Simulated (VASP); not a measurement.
# Ca: elastic constants with PBEsol

Crystal: Ca.

```
CELL_PARAMETERS angstrom
3.78856 0.00000 0.00000
-1.89428 3.28099 0.00000
0.00000 0.00000 6.23195
ATOMIC_POSITIONS crystal
Ca 0.33333 0.66667 0.25000
Ca 0.66667 0.33333 0.75000
```

This isn't the form of Ca at room conditions, which is fcc.

| Property | Result |
| --- | --- |
| Program | VASP 6.6.1 |
| Task | elastic constants |
| Functional | PBEsol |
| Potentials or basis | VASP PAW PBE potentials, release 64 (Ca_sv) |
| Cutoff | 500 eV |
| k mesh | 14 × 14 × 8 |
| Occupations | fermi-dirac, width 0.1 eV |
| Spin | no spin polarisation |
| Dipole correction | no |
| Ions in elastic constants | relaxed |
| Further INCAR settings | ALGO = Normal; EDIFF = 1e-08; IBRION = 6; POTIM = 0.015; NSW = 1; ISIF = 3 |

```
Voigt bulk modulus            : 21 GPa
Highest phonon frequency at Γ : 168 cm⁻¹
```

Phonon frequencies in cm⁻¹ (negative: imaginary):
| q point | frequencies |
| --- | --- |
| (0.000, 0.000, 0.000) | 0 0 0 73 73 168 |

Elastic tensor in Voigt notation (GPa, in the Cartesian axes of the cell as first typed):
```
34 19  9  0  0  0
19 34  9  0  0  0
 9  9 48  0  0  0
 0  0  0  8  0  0
 0  0  0  0  8  0
 0  0  0  0  0  8
```

Clamped-ion elastic tensor (GPa):
```
40 12  9  0  0  0
12 40  9  0  0  0
 9  9 48  0  0  0
 0  0  0  8  0  0
 0  0  0  0  8  0
 0  0  0  0  0 14
```

Wall time 110 min on 1 thread of Intel Xeon 8259CL (shared host), peak memory 0.83 GiB.

Note on the elastic constants: the cell is under a pressure of 1.0 GPa, the mean of the first three numbers on OUTCAR's first "in kB" line. By convention, VASP's IBRION = 6 tables give the curvature of the energy in logarithmic strain, while the moduli and stability follow from the slopes of stress against strain. In a stressed cell the two differ by the pressure in the nine constants of the upper-left block (C11, C12, …, C33). So 1.0 GPa was added to those nine, and the others, such as C44, are unchanged. That makes C11 34 GPa in place of 33, and the Voigt bulk modulus 21 GPa in place of 20.

Caveat: the cell is under stress, which shifts elastic constants; the PAW data sets were made with another functional, which shifts forces and pressure a little.
